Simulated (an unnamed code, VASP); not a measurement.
# One calculation of Pt, two programs

The input INCAR:

```
SYSTEM = Pt
  PREC = Accurate
  ENCUT = 520
  EDIFF = 1E-6
  ISMEAR = 0
  SIGMA = 0.15
  LREAL = .False.
  LASPH = .True.
  NELM = 100
  ALGO = Fast
  ISIF = 2
  LWAVE = .False.
  LCHARG = .False.
  GGA = PS
  NBANDS = 17
```

Contents of KPOINTS:

```
regular mesh
0
Gamma
  18 18 10
  0 0 0
```

The input POSCAR:

```
Pt
1.0
    2.9160000000      0.0000000000      0.0000000000
   -1.4580000000      2.5253300774      0.0000000000
    0.0000000000      0.0000000000      4.7069219539
Pt
2
Direct
    0.6666666667      0.3333333333      0.7500000000
    0.3333333333      0.6666666667      0.2500000000
```

Input for the unnamed code:

```yaml
crystal:
  lattice:
    - [2.916, 0.0, 0.0]
    - [-1.458, 2.5253300774, 0.0]
    - [0.0, 0.0, 4.7069219539]
  atoms:
    - { symbol: Pt, position: [0.6666666667, 0.3333333333, 0.75] }
    - { symbol: Pt, position: [0.3333333333, 0.6666666667, 0.25] }
basis:
  ecutwfc: 420
kpoints:
  mp_grid: { grid: [18, 18, 10] }
hamiltonian:
  xc: pbesol
scf:
  occupations: { method: gaussian, width: 0.15 }
output:
  forces: true
  stress: true
  eigenvalues: true
```

Alike in both runs: task single point; functional PBEsol; k mesh 18 × 18 × 10; occupations gaussian, width 0.15 eV; no spin polarisation.

|  | VASP | unnamed code |
| --- | --- | --- |
| version | VASP 6.6.1 | unnamed code |
| potentials or method | VASP PAW PBE potentials, release 64 (Pt) | scalar-relativistic, plane waves, PAW |
| plane-wave cutoff (eV) | 520 | 420 |
| valence electrons in the cell | 20 | 36 |

VASP gave:

| Property | Result |
| --- | --- |
| gap on the k mesh at the Fermi level (eV) | none |
| pressure (GPa) | -26.6 |
| traceless stress, the component that is largest in VASP (GPa) | 3.78 |

Q: Estimate the unnamed code's values.

A: gap on the k mesh at the Fermi level (eV): none; pressure (GPa): -26.3; traceless stress, the component that is largest in VASP (GPa): 3.83.

VASP's potentials were made for PBE, not for PBEsol. A gap of «none» marks a metal or a gap that the smearing closes. VASP's potentials hold 20 valence electrons a cell and the unnamed code's 36, so a difference there can come from the potentials and not from the codes.

Spin-orbit coupling is off throughout.

Time and hardware:

- unnamed code: 12 s of wall time on 1 thread of an Arm Neoverse N1, started by `dft run input.yaml --threads 1 --pin off --max-ram 2048MiB --backend cpu --events-out ev --progress --plain --runs-dir out`.

Each run was timed once on a host shared with other jobs, which can slow it. A time includes anything else that the run computed. The unnamed code was a development build. These times show the scale of the cost.
